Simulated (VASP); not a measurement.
# GaC3 (Pm-3m) in VASP: single point with revPBE+D3(BJ)

Aim: the single point of GaC3 with revPBE+D3(BJ).

Program: VASP 6.6.1. These are calculated values, not measurements. Logs are shortened: lines on timing, memory, paths and dates and some standing lists are left out, and cuts for length are marked.

## (1) The cell of the first run

Symmetry: Pm-3m, No. 221, cubic system. The conventional cell has a = 3.379 Å, b = 3.379 Å, c = 3.379 Å, α = 90.00°, β = 90.00°, γ = 90.00°. Within 3.2 Å of Ga (site symmetry m-3m) lie 12 C at 2.39 Å. Within 3.2 Å of C (site symmetry 4/mmm) lie 4 Ga at 2.39 Å and 8 C at 2.39 Å.

## (2) Single point, revPBE+D3(BJ)

File INCAR:

```
ALGO = Normal ; EDIFF = 1E-6
ENCUT = 600 ; GGA = RE
GGA_COMPAT = F ; ISIF = 2
ISMEAR = -1 ; IVDW = 12
LASPH = T ; LCHARG = F
LREAL = F ; LWAVE = F
NBANDS = 20 ; NELM = 120
PREC = Accurate ; SIGMA = 0.15
```

File KPOINTS:

```
k-points
0
Gamma
  8 8 8
```

File POSCAR:

```
GaC3
1.0
    3.3787493467      0.0000000000      0.0000000000
    0.0000000000      3.3787493467      0.0000000000
    0.0000000000      0.0000000000      3.3787493467
Ga C
1 3
Direct
    0.0000000000      0.0000000000      0.0000000000
    0.0000000000      0.5000000000      0.5000000000
    0.5000000000      0.0000000000      0.5000000000
    0.5000000000      0.5000000000      0.0000000000
```

Potentials or basis: VASP PAW PBE potentials, release 64 (Ga_d, C).

Started as:

```console
cat potpaw_PBE.64/Ga_d/POTCAR potpaw_PBE.64/C/POTCAR > POTCAR
mpirun -np 1 vasp_std > vasp.out
```

OUTCAR:

```text
EDIFF = 1E-6
   ENCUT = 600
   GGA = RE
   ISIF = 2
   ISMEAR = -1
   IVDW = 12
   LASPH = T
   LREAL = F
   NELM = 120
   PREC = Accurate
 IVDW          = 12

 ion  position               nearest neighbor table
   1  0.000  0.000  0.000-   2 2.39   3 2.39   4 2.39   2 2.39   3 2.39   2 2.39   4 2.39   2 2.39
                             3 2.39   4 2.39   3 2.39   4 2.39
   2  0.000  0.500  0.500-   1 2.39   1 2.39   1 2.39   1 2.39
   3  0.500  0.000  0.500-   1 2.39   1 2.39   1 2.39   1 2.39
   4  0.500  0.500  0.000-   1 2.39   1 2.39   1 2.39   1 2.39

  LATTYP: Found a simple cubic cell.
 ALAT       =     3.3787493467

  Lattice vectors:

 A1 = (   3.3787493467,   0.0000000000,   0.0000000000)
 A2 = (   0.0000000000,   3.3787493467,   0.0000000000)
 A3 = (   0.0000000000,   0.0000000000,   3.3787493467)

Analysis of symmetry for initial positions (statically):
=====================================================================
 Subroutine PRICEL returns:
 Original cell was already a primitive cell.

 Routine SETGRP: Setting up the symmetry group for a
 simple cubic supercell.

 Subroutine GETGRP returns: Found 48 space group operations
 (whereof 48 operations were pure point group operations)
 out of a pool of 48 trial point group operations.

The static configuration has the point symmetry O_h .

Analysis of symmetry for dynamics (positions and initial velocities):
=====================================================================
 Subroutine PRICEL returns:
 Original cell was already a primitive cell.

 Routine SETGRP: Setting up the symmetry group for a
 simple cubic supercell.

 Subroutine GETGRP returns: Found 48 space group operations
 (whereof 48 operations were pure point group operations)
 out of a pool of 48 trial point group operations.

The dynamic configuration has the point symmetry O_h .

 Subroutine INISYM returns: Found 48 space group operations
 (whereof 48 operations are pure point group operations),
 and found     1 'primitive' translations

----------------------------------------------------------------------------------------

                                     Primitive cell

  volume of cell :      38.5716

  direct lattice vectors                    reciprocal lattice vectors
     3.378749347  0.000000000  0.000000000     0.295967501  0.000000000  0.000000000
     0.000000000  3.378749347  0.000000000     0.000000000  0.295967501  0.000000000
     0.000000000  0.000000000  3.378749347     0.000000000  0.000000000  0.295967501

  length of vectors
     3.378749347  3.378749347  3.378749347     0.295967501  0.295967501  0.295967501

  position of ions in fractional coordinates (direct lattice)
     0.000000000  0.000000000  0.000000000
     0.000000000  0.500000000  0.500000000
     0.500000000  0.000000000  0.500000000
     0.500000000  0.500000000  0.000000000

  ion indices of the primitive-cell ions
   primitive index   ion index
                 1           1
                 2           2
                 3           3
                 4           4

----------------------------------------------------------------------------------------

 KPOINTS: k-points

Automatic generation of k-mesh.
 Grid dimensions read from file:
 generate k-points for:    8    8    8

 Generating k-lattice:

  Cartesian coordinates                     Fractional coordinates (reciprocal lattice)
     0.036995938  0.000000000  0.000000000     0.125000000  0.000000000  0.000000000
     0.000000000  0.036995938  0.000000000     0.000000000  0.125000000  0.000000000
     0.000000000  0.000000000  0.036995938     0.000000000  0.000000000  0.125000000

  Length of vectors
     0.036995938  0.036995938  0.036995938

  Shift w.r.t. Gamma in fractional coordinates (k-lattice)
     0.000000000  0.000000000  0.000000000

 Subroutine IBZKPT returns following result:
 ===========================================

 Found     35 irreducible k-points:

 Following reciprocal coordinates:
            Coordinates               Weight
  0.000000  0.000000  0.000000      1.000000
  0.125000  0.000000  0.000000      6.000000
  0.250000  0.000000  0.000000      6.000000
  0.375000  0.000000  0.000000      6.000000
  0.500000  0.000000  0.000000      3.000000
  0.125000  0.125000  0.000000     12.000000
[... 16 lines left out ...]
  0.375000  0.375000  0.125000     24.000000
  0.500000  0.375000  0.125000     24.000000
 [... further k-points ...]
   k-points           NKPTS =     35   k-points in BZ     NKDIM =     35   number of bands    NBANDS=     20
   number of dos      NEDOS =    301   number of ions     NIONS =      4
   total plane-waves  NPLWV =  21952
   dimension x,y,z NGX =    28 NGY =   28 NGZ =   28
   dimension x,y,z NGXF=    56 NGYF=   56 NGZF=   56
   ions per type =               1   3
   NGX,Y,Z   is equivalent  to a cutoff of  13.78, 13.78, 13.78 a.u.
   NGXF,Y,Z  is equivalent  to a cutoff of  27.55, 27.55, 27.55 a.u.
 SYSTEM =  unknown system
   PREC   = accura    normal or accurate (medium, high low for compatibility)
   ISTART =      0    job   : 0-new  1-cont  2-samecut
   ICHARG =      2    charge: 1-file 2-atom 10-const
   ISPIN  =      1    spin polarized calculation?
   LNONCOLLINEAR =      F non collinear calculations
   LSORBIT =      F    spin-orbit coupling
   LASPH  =      T    aspherical Exc in radial PAW
   ENCUT  =  600.0 eV  44.10 Ry    6.64 a.u.   6.75  6.75  6.75*2*pi/ulx,y,z
   NELM   =    120;   NELMIN=  2; NELMDL= -5     # of ELM steps
   EDIFF  = 0.1E-05   stopping-criterion for ELM
   LREAL  =      F    real-space projection
[... 7 lines left out ...]
   TEBEG  =    0.0;   TEEND  =   0.0 temperature during run
   PSTRESS=    0.0 pullay stress
   NELECT =      25.0000    total number of electrons
   NUPDOWN=      -1.0000    fix difference up-down
   EMIN   =  10.00;   EMAX   =-10.00  energy-range for DOS
   EFERMI =   0.00;   METHOD = LEGACY
   ISMEAR =    -1;   SIGMA  =   0.15  broadening in eV -4-tet -1-fermi 0-gaus
   EFERMI_NEDOS =   21; number of points for ismear=-14 and -15
   IALGO  =     38    algorithm
   IMIX   =      4    mixing-type and parameters
     AMIX     =   0.40;   BMIX     =  1.00
     AMIX_MAG =   1.60;   BMIX_MAG =  1.00
  volume/ion in A,a.u.               =       9.64        65.07
  Fermi-wavevector in a.u.,A,eV,Ry     =   1.416768  2.677304 27.310059  2.007233
  Thomas-Fermi vector in A             =   2.538068
   LORBIT       =      0    0 simple, 1 ext, 2 COOP (PROOUT), +10 PAW based schemes
   GGA     = RE    functional components
   LHFCALC =     F    Hartree Fock is set to
   AEXX    =    0.0000 exact exchange contribution
   IVDW    =    12    specifies the selected vdW correction
   LEPSILON=     F    determine dielectric tensor
   LRPA    =     F    only Hartree local field effects (RPA)
 non-spin polarized calculation
  energy-cutoff  :      600.00
  volume of cell :       38.57
 maximum number of plane-waves:      1328
 NGX is ok and might be reduce to    28

 number of electron      25.0000013 magnetization

 Free energy of the ion-electron system (eV)
  ---------------------------------------------------
  ext. energy  EPLUGINS =         0.00000000
  ---------------------------------------------------
  free energy    TOTEN  =       -16.41059028 eV

  energy without entropy =      -16.28627534  energy(sigma->0) =      -16.34843281

 E-fermi :   6.9337     XC(G=0): -12.1978

 val. band max:        6.9331413009   @ k =   0.5000   0.2500   0.1250
 cond. band min:       6.9691801296   @ k =   0.3750   0.3750   0.1250
 fundamental gap:      0.0360388287
 Fermi energy:         6.9336833659

 k-point     1 :       0.0000    0.0000    0.0000
  band No.  band energies     occupation
      1      -9.1781      2.00000
      2      -8.1885      2.00000
      3      -8.1885      2.00000
      4      -8.0186      2.00000
      5      -8.0186      2.00000
      6      -8.0186      2.00000
[... 12 lines left out ...]
     19      18.4771      0.00000
     20      18.4771      0.00000

 k-point     2 :       0.1250    0.0000    0.0000
  band No.  band energies     occupation
      1      -9.0018      2.00000
      2      -8.1831      2.00000
      3      -8.1750      2.00000
      4      -8.0305      2.00000
      5      -8.0305      2.00000
      6      -8.0180      2.00000
[... 12 lines left out ...]
     19      17.8435      0.00000
     20      18.7657      0.00000

 k-point     3 :       0.2500    0.0000    0.0000
  band No.  band energies     occupation
      1      -8.5005      2.00000
      2      -8.1699      2.00000
      3      -8.1174      2.00000
      4      -8.0589      2.00000
      5      -8.0589      2.00000
      6      -8.0165      2.00000
[... 12 lines left out ...]
     19      16.6963      0.00000
     20      17.6678      0.00000

 k-point     4 :       0.3750    0.0000    0.0000
  band No.  band energies     occupation
      1      -8.1862      2.00000
      2      -8.1568      2.00000
      3      -8.0868      2.00000
      4      -8.0868      2.00000
      5      -8.0151      2.00000
      6      -7.5412      2.00000
[... 12 lines left out ...]
     19      15.3245      0.00000
     20      16.8288      0.00000

 k-point     5 :       0.5000    0.0000    0.0000
  band No.  band energies     occupation
      1      -8.1612      2.00000
      2      -8.1513      2.00000
      3      -8.0982      2.00000
      4      -8.0982      2.00000
      5      -8.0145      2.00000
      6      -6.6884      2.00000
[... 12 lines left out ...]
     19      14.1385      0.00000
     20      16.5025      0.00000

 k-point     6 :       0.1250    0.1250    0.0000
  band No.  band energies     occupation
      1      -8.8297      2.00000
      2      -8.1740      2.00000
      3      -8.1658      2.00000
      4      -8.0382      2.00000
      5      -8.0312      2.00000
      6      -8.0282      2.00000
[... 12 lines left out ...]
     19      17.5346      0.00000
     20      18.0793      0.00000

 k-point     7 :       0.2500    0.1250    0.0000
  band No.  band energies     occupation
      1      -8.3738      2.00000
      2      -8.1603      2.00000
      3      -8.1274      2.00000
      4      -8.0578      2.00000
      5      -8.0276      2.00000
      6      -8.0039      2.00000
[... 12 lines left out ...]
     19      16.2542      0.00000
     20      17.0032      0.00000
[... 277 lines left out ...]
 k-point    20 :       0.2500    0.2500    0.1250
  band No.  band energies     occupation
      1      -8.2238      2.00000
      2      -8.1373      2.00000
      3      -8.1027      2.00000
      4      -8.0796      2.00000
      5      -8.0635      2.00000
      6      -7.4606      2.00000
[... 12 lines left out ...]
     19      13.8687      0.00000
     20      17.4653      0.00000

 k-point    21 :       0.3750    0.2500    0.1250
  band No.  band energies     occupation
      1      -8.2323      2.00000
      2      -8.1268      2.00000
      3      -8.1052      2.00000
      4      -8.0832      2.00000
      5      -8.0498      2.00000
      6      -6.6242      2.00000
[... 12 lines left out ...]
     19      14.3256      0.00000
     20      16.6982      0.00000

 k-point    22 :       0.5000    0.2500    0.1250
  band No.  band energies     occupation
      1      -8.2405      2.00000
      2      -8.1237      2.00000
      3      -8.1141      2.00000
      4      -8.0797      2.00000
      5      -8.0405      2.00000
      6      -5.7047      2.00000
[... 12 lines left out ...]
     19      15.2649      0.00000
     20      16.0713      0.00000

 k-point    23 :       0.3750    0.3750    0.1250
  band No.  band energies     occupation
      1      -8.2859      2.00000
      2      -8.1177      2.00000
      3      -8.1035      2.00000
      4      -8.0950      2.00000
      5      -8.0097      2.00000
      6      -5.7766      2.00000
[... 12 lines left out ...]
     19      14.7976      0.00000
     20      16.8444      0.00000

 k-point    24 :       0.5000    0.3750    0.1250
  band No.  band energies     occupation
      1      -8.3057      2.00000
      2      -8.1176      2.00000
      3      -8.1085      2.00000
      4      -8.0935      2.00000
      5      -7.9915      2.00000
      6      -4.8449      2.00000
[... 12 lines left out ...]
     19      14.8535      0.00000
     20      17.3703      0.00000

 [... further k-points ...]

------------------------ aborting loop because EDIFF is reached ----------------------------------------

 Edisp (eV)   -1.88828

 E8    (eV) :    -1.2076

  FORCE on cell =-STRESS in cart. coord.  units (eV):
  Direction    XX          YY          ZZ          XY          YZ          ZX
  --------------------------------------------------------------------------------------
  -------------------------------------------------------------------------------------
  Total       0.06373     0.06373     0.06373     0.00000    -0.00000     0.00000
  in kB       2.64731     2.64731     2.64731     0.00000    -0.00000     0.00000
  external pressure =        2.65 kB  Pullay stress =        0.00 kB

 VOLUME and BASIS-vectors are now :
 -----------------------------------------------------------------------------
  energy-cutoff  :      600.00
  volume of cell :       38.57
      direct lattice vectors                 reciprocal lattice vectors
     3.378749347  0.000000000  0.000000000     0.295967501  0.000000000  0.000000000
     0.000000000  3.378749347  0.000000000     0.000000000  0.295967501  0.000000000
     0.000000000  0.000000000  3.378749347     0.000000000  0.000000000  0.295967501

 POSITION                                       TOTAL-FORCE (eV/Angst)
 -----------------------------------------------------------------------------------
      0.00000      0.00000      0.00000         0.000000      0.000000      0.000000
      0.00000      1.68937      1.68937         0.000000      0.000000      0.000000
      1.68937      0.00000      1.68937         0.000000      0.000000      0.000000
      1.68937      1.68937      0.00000         0.000000      0.000000      0.000000
 -----------------------------------------------------------------------------------
    total drift:                               -0.000000      0.000000      0.000000

  FREE ENERGIE OF THE ION-ELECTRON SYSTEM (eV)
  ---------------------------------------------------
  free  energy   TOTEN  =       -18.2988665812 eV

  energy  without entropy=      -18.1745516328  energy(sigma->0) =      -18.23670911
```

Run time: 29 s. Hardware: 1 thread of Intel Xeon 8481C, shared host; peak memory 0.18 GiB.

What came out:

```yaml
Free_energy: -18.2989 eV
Pressure: 0.3 GPa
Band_gap_on_the_k_mesh: zero (an odd number of electrons rules out a gap without spin polarisation)
Dispersion_energy_per_atom: -0.472 eV
```

Levels at points of the mesh, in eV from the Fermi level:
```csv
k point,band 10,band 11,band 12,band 13,band 14,band 15,band 16,band 17
"(0.00, 0.00, 0.00)",-5.11,-5.11,-0.21,1.22,1.22,1.22,3.69,3.69
"(0.50, 0.00, 0.00)",-2.73,-1.99,-1.87,-1.87,-0.60,0.69,3.46,3.46
"(0.50, 0.50, 0.00)",-1.12,-0.58,-0.58,-0.50,-0.50,-0.24,3.85,4.31
"(0.50, 0.50, 0.50)",-6.76,-6.76,-6.62,-3.36,4.35,4.35,4.35,4.79
```

Caveat: the PAW data sets were made with another functional, which shifts forces and pressure a little; an odd number of electrons without spin polarisation forces a metal; a magnetic or distorted state may lie lower.

The gap in the log of VASP goes by the Fermi energy; the results here count the filled bands.